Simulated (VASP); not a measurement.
# Cu (Fm-3m) in VASP: further runs

Cu is run at these levels: PBEsol+D3(BJ); tasks: single point, relaxation of cell and atoms.

All numbers are computed with VASP 6.6.1; they aren't measurements. Logs are shortened: lines on timing, memory, paths and dates and some standing lists are left out, and cuts for length are marked.

## Step 1: The cell of the first run

Symmetry: Fm-3m, No. 225, cubic system. The conventional cell has a = 3.510 Å, b = 3.510 Å, c = 3.510 Å, α = 90.00°, β = 90.00°, γ = 90.00°. Cu (site symmetry m-3m) has 12 Cu at 2.48 Å within 3.3 Å.

## Step 2: Single point, PBEsol+D3(BJ)

The input, INCAR:

```
SYSTEM = Cu
  PREC = Accurate
  ENCUT = 600
  EDIFF = 1E-6
  ISMEAR = 0
  SIGMA = 0.1
  LREAL = .FALSE.
  LASPH = .TRUE.
  NELM = 120
  ALGO = Normal
  ISIF = 2
  LWAVE = .FALSE.
  LCHARG = .FALSE.
  GGA = PS
  IVDW = 12
  NBANDS = 12
  GGA_COMPAT = .FALSE.
```

The input, KPOINTS:

```
regular mesh
0
G
  20 20 20
  0 0 0
```

The input, POSCAR:

```
Cu
1.0
    0.0000000000      1.7550411924      1.7550411924
    1.7550411924      0.0000000000      1.7550411924
    1.7550411924      1.7550411924      0.0000000000
Cu
1
Direct
    0.0000000000      0.0000000000      0.0000000000
```

Potentials or basis: VASP PAW PBE potentials, release 64 (Cu).

The run is started by

```
cat potpaw_PBE.64/Cu/POTCAR > POTCAR
mpirun -np 1 vasp_std > vasp.out
```

OUTCAR:

```text
SYSTEM = Cu
   PREC = Accurate
   ENCUT = 600
   EDIFF = 1E-6
   ISMEAR = 0
   LREAL = .FALSE.
   LASPH = .TRUE.
   NELM = 120
   ISIF = 2
   GGA = PS
   IVDW = 12
 IVDW          = 12

 ion  position               nearest neighbor table
   1  0.000  0.000  0.000-

  LATTYP: Found a face centered cubic cell.
 ALAT       =     3.5100823848

  Lattice vectors:

 A1 = (   0.0000000000,   1.7550411924,   1.7550411924)
 A2 = (   1.7550411924,   0.0000000000,   1.7550411924)
 A3 = (   1.7550411924,   1.7550411924,   0.0000000000)

Analysis of symmetry for initial positions (statically):
=====================================================================
 Subroutine PRICEL returns:
 Original cell was already a primitive cell.

 Routine SETGRP: Setting up the symmetry group for a
 face centered cubic supercell.

 Subroutine GETGRP returns: Found 48 space group operations
 (whereof 48 operations were pure point group operations)
 out of a pool of 48 trial point group operations.

The static configuration has the point symmetry O_h .

Analysis of symmetry for dynamics (positions and initial velocities):
=====================================================================
 Subroutine PRICEL returns:
 Original cell was already a primitive cell.

 Routine SETGRP: Setting up the symmetry group for a
 face centered cubic supercell.

 Subroutine GETGRP returns: Found 48 space group operations
 (whereof 48 operations were pure point group operations)
 out of a pool of 48 trial point group operations.

The dynamic configuration has the point symmetry O_h .

 Subroutine INISYM returns: Found 48 space group operations
 (whereof 48 operations are pure point group operations),
 and found     1 'primitive' translations

----------------------------------------------------------------------------------------

                                     Primitive cell

  volume of cell :      10.8116

  direct lattice vectors                    reciprocal lattice vectors
     0.000000000  1.755041192  1.755041192    -0.284893598  0.284893598  0.284893598
     1.755041192  0.000000000  1.755041192     0.284893598 -0.284893598  0.284893598
     1.755041192  1.755041192  0.000000000     0.284893598  0.284893598 -0.284893598

  length of vectors
     2.482003057  2.482003057  2.482003057     0.493450187  0.493450187  0.493450187

  position of ions in fractional coordinates (direct lattice)
     0.000000000  0.000000000  0.000000000

  ion indices of the primitive-cell ions
   primitive index   ion index
                 1           1

----------------------------------------------------------------------------------------

 KPOINTS: regular mesh

Automatic generation of k-mesh.
 Grid dimensions read from file:
 generate k-points for:   20   20   20

 Generating k-lattice:

  Cartesian coordinates                     Fractional coordinates (reciprocal lattice)
    -0.014244680  0.014244680  0.014244680     0.050000000  0.000000000  0.000000000
     0.014244680 -0.014244680  0.014244680     0.000000000  0.050000000  0.000000000
     0.014244680  0.014244680 -0.014244680     0.000000000  0.000000000  0.050000000

  Length of vectors
     0.024672509  0.024672509  0.024672509

  Shift w.r.t. Gamma in fractional coordinates (k-lattice)
     0.000000000  0.000000000  0.000000000

 Subroutine IBZKPT returns following result:
 ===========================================

 Found    256 irreducible k-points:

 Following reciprocal coordinates:
            Coordinates               Weight
  0.000000  0.000000  0.000000      1.000000
  0.050000  0.000000  0.000000      8.000000
  0.100000  0.000000  0.000000      8.000000
  0.150000  0.000000  0.000000      8.000000
  0.200000  0.000000  0.000000      8.000000
  0.250000  0.000000  0.000000      8.000000
[... 16 lines left out ...]
 -0.400000  0.050000  0.000000     24.000000
 -0.350000  0.050000  0.000000     24.000000
 [... further k-points ...]
   k-points           NKPTS =    256   k-points in BZ     NKDIM =    256   number of bands    NBANDS=     12
   number of dos      NEDOS =    301   number of ions     NIONS =      1
   total plane-waves  NPLWV =   8000
   dimension x,y,z NGX =    20 NGY =   20 NGZ =   20
   dimension x,y,z NGXF=    40 NGYF=   40 NGZF=   40
   ions per type =               1
   NGX,Y,Z   is equivalent  to a cutoff of  13.40, 13.40, 13.40 a.u.
   NGXF,Y,Z  is equivalent  to a cutoff of  26.79, 26.79, 26.79 a.u.
 SYSTEM =  Cu
   PREC   = accura    normal or accurate (medium, high low for compatibility)
   ISTART =      0    job   : 0-new  1-cont  2-samecut
   ICHARG =      2    charge: 1-file 2-atom 10-const
   ISPIN  =      1    spin polarized calculation?
   LNONCOLLINEAR =      F non collinear calculations
   LSORBIT =      F    spin-orbit coupling
   LASPH  =      T    aspherical Exc in radial PAW
   ENCUT  =  600.0 eV  44.10 Ry    6.64 a.u.   4.96  4.96  4.96*2*pi/ulx,y,z
   NELM   =    120;   NELMIN=  2; NELMDL= -5     # of ELM steps
   EDIFF  = 0.1E-05   stopping-criterion for ELM
   LREAL  =      F    real-space projection
   EDIFFG = 0.1E-04   stopping-criterion for IOM
   NSW    =      0    number of steps for IOM
   IBRION =     -1    ionic relax: 0-MD 1-quasi-New 2-CG
   NFREE  =      0    steps in history (QN), initial steepest desc. (CG)
   ISIF   =      2    stress and relaxation
   ISYM   =      2    0-nonsym 1-usesym 2-fastsym
   POTIM  = 0.5000    time-step for ionic-motion
   TEBEG  =    0.0;   TEEND  =   0.0 temperature during run
   PSTRESS=    0.0 pullay stress
   NELECT =      11.0000    total number of electrons
   NUPDOWN=      -1.0000    fix difference up-down
   EMIN   =  10.00;   EMAX   =-10.00  energy-range for DOS
   EFERMI =   0.00;   METHOD = LEGACY
   ISMEAR =     0;   SIGMA  =   0.10  broadening in eV -4-tet -1-fermi 0-gaus
   EFERMI_NEDOS =   21; number of points for ismear=-14 and -15
   IALGO  =     38    algorithm
   IMIX   =      4    mixing-type and parameters
     AMIX     =   0.40;   BMIX     =  1.00
     AMIX_MAG =   1.60;   BMIX_MAG =  1.00
  volume/ion in A,a.u.               =      10.81        72.96
  Fermi-wavevector in a.u.,A,eV,Ry     =   1.646551  3.111529 36.887148  2.711129
  Thomas-Fermi vector in A             =   2.736160
   LORBIT       =      0    0 simple, 1 ext, 2 COOP (PROOUT), +10 PAW based schemes
   GGA     = PS    functional components
   LHFCALC =     F    Hartree Fock is set to
   AEXX    =    0.0000 exact exchange contribution
   IVDW    =    12    specifies the selected vdW correction
   LEPSILON=     F    determine dielectric tensor
   LRPA    =     F    only Hartree local field effects (RPA)
 non-spin polarized calculation
 Gauss-broadening in eV      SIGMA  =   0.10
  energy-cutoff  :      600.00
  volume of cell :       10.81
 maximum number of plane-waves:       371
   NGX =  9   NGY =  9   NGZ =  9

 number of electron      10.9999994 magnetization

 Free energy of the ion-electron system (eV)
  ---------------------------------------------------
  ext. energy  EPLUGINS =         0.00000000
  ---------------------------------------------------
  free energy    TOTEN  =        -4.29465216 eV

  energy without entropy =       -4.29338320  energy(sigma->0) =       -4.29401768

 E-fermi :   8.5188     XC(G=0): -13.4320

 val. band max:        8.5067106875   @ k =  -0.4500   0.1000   0.0000
 cond. band min:       8.5370542181   @ k =   0.5000   0.2500   0.1000
 fundamental gap:      0.0303435306
 Fermi energy:         8.5188116956

 k-point     1 :       0.0000    0.0000    0.0000
  band No.  band energies     occupation
      1      -1.5413      2.00000
      2       5.2322      2.00000
      3       5.2322      2.00000
      4       5.2322      2.00000
      5       6.1864      2.00000
      6       6.1864      2.00000
      7      31.8289      0.00000
      8      35.1426      0.00000
      9      35.1426      0.00000
     10      35.1426      0.00000
     11      37.7247      0.00000
     12      37.7247      0.00000

 k-point     2 :       0.0500    0.0000    0.0000
  band No.  band energies     occupation
      1      -1.4441      2.00000
      2       5.2093      2.00000
      3       5.2522      2.00000
      4       5.2522      2.00000
      5       6.1781      2.00000
      6       6.1781      2.00000
      7      31.4151      0.00000
      8      33.7773      0.00000
      9      34.8338      0.00000
     10      34.8338      0.00000
     11      38.1612      0.00000
     12      38.1612      0.00000

 k-point     3 :       0.1000    0.0000    0.0000
  band No.  band energies     occupation
      1      -1.1552      2.00000
      2       5.1458      2.00000
      3       5.3057      2.00000
      4       5.3057      2.00000
      5       6.1594      2.00000
      6       6.1594      2.00000
      7      29.5706      0.00000
      8      32.8446      0.00000
      9      34.2335      0.00000
     10      34.2335      0.00000
     11      39.0999      0.00000
     12      39.0999      0.00000
[... 286 lines left out ...]
 k-point    23 :      -0.4000    0.0500    0.0000
  band No.  band energies     occupation
      1       2.8172      2.00000
      2       5.2034      2.00000
      3       5.2579      2.00000
      4       5.9732      2.00000
      5       6.6924      2.00000
      6       7.1589      2.00000
      7      14.4337      0.00000
      8      29.3231      0.00000
      9      31.3392      0.00000
     10      32.3647      0.00000
     11      35.2045      0.00000
     12      36.6658      0.00000

 k-point    24 :      -0.3500    0.0500    0.0000
  band No.  band energies     occupation
      1       2.4615      2.00000
      2       5.2619      2.00000
      3       5.3086      2.00000
      4       5.4035      2.00000
      5       6.5434      2.00000
      6       6.8554      2.00000
      7      16.3435      0.00000
      8      29.3088      0.00000
      9      31.7064      0.00000
     10      33.1545      0.00000
     11      35.2649      0.00000
     12      37.1516      0.00000

 [... further k-points ...]

------------------------ aborting loop because EDIFF is reached ----------------------------------------

 Edisp (eV)   -0.57299

 E8    (eV) :    -0.3738

  FORCE on cell =-STRESS in cart. coord.  units (eV):
  Direction    XX          YY          ZZ          XY          YZ          ZX
  --------------------------------------------------------------------------------------
  -------------------------------------------------------------------------------------
  Total       0.05471     0.05471     0.05471    -0.00000     0.00000     0.00000
  in kB       8.10703     8.10703     8.10703    -0.00000     0.00000     0.00000
  external pressure =        8.11 kB  Pullay stress =        0.00 kB

 VOLUME and BASIS-vectors are now :
 -----------------------------------------------------------------------------
  energy-cutoff  :      600.00
  volume of cell :       10.81
      direct lattice vectors                 reciprocal lattice vectors
     0.000000000  1.755041192  1.755041192    -0.284893598  0.284893598  0.284893598
     1.755041192  0.000000000  1.755041192     0.284893598 -0.284893598  0.284893598
     1.755041192  1.755041192  0.000000000     0.284893598  0.284893598 -0.284893598

 POSITION                                       TOTAL-FORCE (eV/Angst)
 -----------------------------------------------------------------------------------
      0.00000      0.00000      0.00000         0.000000      0.000000     -0.000000
 -----------------------------------------------------------------------------------
    total drift:                                0.000000      0.000000      0.000000

  FREE ENERGIE OF THE ION-ELECTRON SYSTEM (eV)
  ---------------------------------------------------
  free  energy   TOTEN  =        -4.8676379900 eV

  energy  without entropy=       -4.8663690259  energy(sigma->0) =       -4.86700351
```

It took 36 s on 1 thread of Intel Xeon 8481C, shared host; peak memory 0.16 GiB.

Results:

```yaml
Free_energy: -4.8676 eV
Pressure: 0.8 GPa
Band_gap_on_the_k_mesh: zero (an odd number of electrons rules out a gap without spin polarisation)
Dispersion_energy_per_atom: -0.573 eV
```

Caveat: the PAW data sets were made with another functional, which shifts forces and pressure a little.

## Step 3: Single point, PBEsol+D3(BJ)

This run uses another cell than the first one, of 11.37 Å³/atom.

The input, INCAR:

```
  PREC = Accurate
  ENCUT = 600
  EDIFF = 1E-6
  ISMEAR = 0
  SIGMA = 0.1
  LREAL = False
  LASPH = True
  NELM = 120
  ALGO = Normal
  ISIF = 2
  LWAVE = False
  LCHARG = False
  GGA = PS
  IVDW = 12
  NBANDS = 12
  GGA_COMPAT = False
```

The input, KPOINTS:

```
regular mesh
0
Gamma
  8 8 8
```

The input, POSCAR:

```
Cu
1.0
    0.0000000000      1.7850000000      1.7850000000
    1.7850000000      0.0000000000      1.7850000000
    1.7850000000      1.7850000000      0.0000000000
Cu
1
Direct
    0.0000000000      0.0000000000      0.0000000000
```

Potentials or basis: VASP PAW PBE potentials, release 64 (Cu).

The run is started by

```
cat potpaw_PBE.64/Cu/POTCAR > POTCAR
mpirun -np 1 vasp_std > vasp.out
```

Run time: 6.1 s. Hardware: 1 thread of Intel Xeon 8481C, shared host; peak memory 0.13 GiB.

Results (log left out):

```
Free energy                : -4.8202 eV
Pressure                   : -6.9 GPa
Band gap on the k mesh     : zero (an odd number of electrons rules out a gap without spin polarisation)
Dispersion energy per atom : -0.544 eV
```

Levels at points of the mesh, in eV from the Fermi level:
```
           k point  band 3  band 4  band 5  band 6  band 7  band 8  band 9  band 10
(0.00, 0.00, 0.00)   -3.07   -3.07   -2.19   -2.19   22.94   25.85   25.85    25.85
(0.50, 0.00, 0.00)   -3.11   -1.59   -1.59   -1.09    4.00   21.42   22.67    22.67
(0.50, 0.50, 0.00)   -1.60   -1.44   -1.44    1.49    7.43   13.39   13.39    18.00
```

Caveat: the k points lie up to 0.38 Å⁻¹ apart, too coarse for converged energies and pressures of a metal; the PAW data sets were made with another functional, which shifts forces and pressure a little.

(Part 1 of 2 ends here.)

The gap in the log of VASP goes by the Fermi energy; the results here count the filled bands.